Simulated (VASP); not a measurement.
Wanted: the native input for a VASP 6.6.1 run.

```
Task                   : single point
Functional             : PBE
Potentials or basis    : VASP PAW PBE potentials, release 64 (Mo_sv, C)
Cutoff                 : 600 eV
k mesh                 : 8 × 8 × 8
Occupations            : gaussian, width 0.1 eV
Spin                   : no spin polarisation
Dipole correction      : no
Further INCAR settings : ALGO = Normal; EDIFF = 1e-06; NBANDS = 18
```

The structure of MoC2 lies in POSCAR:

```
MoC2
1.0
   -1.5466139512      1.5466139512      2.9232590001
    1.5466139512     -1.5466139512      2.9232590001
    1.5466139512      1.5466139512     -2.9232590001
Mo C
1 2
Direct
    0.0000000000      0.0000000000      0.0000000000
    0.3810264926      0.3810264926      0.0000000000
    0.6189735074      0.6189735074      0.0000000000
```

These files were run (other wordings do the same):

INCAR

```
SYSTEM = MoC2
ALGO = Normal
EDIFF = 1E-6
ENCUT = 600
GGA = PE
GGA_COMPAT = .FALSE.
ISIF = 2
ISMEAR = 0
LASPH = .TRUE.
LCHARG = .FALSE.
LREAL = .FALSE.
LWAVE = .FALSE.
NBANDS = 18
NELM = 120
PREC = Accurate
SIGMA = 0.1
```

KPOINTS

```
k-points
0
G
  8 8 8
  0 0 0
```

Potentials or basis: VASP PAW PBE potentials, release 64 (Mo_sv, C).

The run is started by

```bash
$ cat potpaw_PBE.64/Mo_sv/POTCAR potpaw_PBE.64/C/POTCAR > POTCAR
$ mpirun -np 1 vasp_std > vasp.out
```

It gave:

* Pressure: 0.5 GPa
* Largest force: 0.074 eV/Å
* Band gap on the k mesh: zero (bands 11 and 12 overlap by 3.67 eV)

It took 60 s on 1 thread of Intel Xeon 8481C (shared host), peak memory 0.19 GiB.
